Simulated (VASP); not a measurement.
Write the native input for VASP 6.6.1 that does the following.

- Task: single point
- Functional: PBE
- Potentials or basis: VASP PAW PBE potentials, release 64 (In_d, P)
- Cutoff: 520 eV
- k mesh: 8 × 8 × 8
- Occupations: gaussian, width 0.05 eV
- Spin: no spin polarisation
- Dipole correction: no
- Further INCAR settings: ALGO = Normal; EDIFF = 1e-06; NBANDS = 16

The structure of InP lies in POSCAR:

```
InP
1.0
    0.0256418750      2.9305000000      2.9305000000
    2.9305000000      0.0256418750      2.9305000000
    2.9561418750      2.9561418750      0.0000000000
In P
1 1
Direct
    0.0000000000      0.0000000000      0.0000000000
    0.7500000000      0.7500000000      0.7500000000
```

This cell differs from its parent crystal: strain +0.0175 x Voigt [0, 0, 0, 0, 0, 1].

The input as run:

INCAR

```
SYSTEM = InP
PREC = Accurate
ENCUT = 520
EDIFF = 1E-6
ISMEAR = 0
SIGMA = 0.05
LREAL = .FALSE.
LASPH = .TRUE.
NELM = 60
ALGO = Normal
ISIF = 2
LWAVE = .FALSE.
LCHARG = .FALSE.
GGA = PE
NBANDS = 16
```

KPOINTS

```
Automatic mesh
0
G
  8 8 8
  0 0 0
```

Potentials or basis: VASP PAW PBE potentials, release 64 (In_d, P).

Launch:

```console
$ cat potpaw_PBE.64/In_d/POTCAR potpaw_PBE.64/P/POTCAR > POTCAR
$ mpirun -np 1 vasp_std > vasp.out
```

Results of the run:

- Pressure: 3.3 GPa
- Largest force: 0.152 eV/Å
- Band gap on the k mesh: 0.68 eV, direct

Caveat: the cell differs from its parent crystal (strain +0.0175 x Voigt [0, 0, 0, 0, 0, 1]); spin-orbit coupling is left out, which moves the levels of the heavy elements.

Wall time 59 s on 1 thread of Intel(R) Xeon(R) Platinum 8259CL CPU @ 2.50GHz (Skylake/Cascade Lake), with other jobs on the host, peak memory 0.22 GiB.
